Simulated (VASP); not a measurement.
## Y: single point with PBE

The system is Y.

```
Y
1.0
     0.00000    2.57344    2.57344
     2.57344    0.00000    2.57344
     2.57344    2.57344    0.00000
Y
1
Direct
  0.00000 0.00000 0.00000
```

This cell differs from its parent crystal: volume scaled by 1.05.

- Program: VASP 6.6.1
- Task: single point
- Functional: PBE
- Potentials or basis: VASP PAW PBE potentials, release 64 (Y_sv)
- Cutoff: 520 eV
- k mesh: 12 × 12 × 12
- Occupations: fermi-dirac, width 0.03 eV
- Spin: no spin polarisation
- Dipole correction: no
- Further INCAR settings: ALGO = Normal; EDIFF = 1e-06; NBANDS = 12

```
Pressure : -1.9 GPa
```

Levels at points of the mesh, in eV from the Fermi level:
```tsv
k point	band 1	band 2	band 3	band 4	band 5	band 6	band 7	band 8	band 9	band 10
(0.00, 0.00, 0.00)	-42.80	-22.52	-22.52	-22.52	-4.68	1.74	1.74	1.74	3.63	3.63
(0.50, 0.00, 0.00)	-42.74	-23.01	-22.59	-22.59	-1.92	0.49	1.58	1.58	4.99	4.99
(0.50, 0.50, 0.00)	-42.73	-22.98	-22.70	-22.70	-1.64	-0.79	1.89	5.00	5.38	5.38
```

Wall time 23 s on 1 thread of Intel(R) Xeon(R) 6975P-C (Granite Rapids) (shared host), peak memory 0.18 GiB.
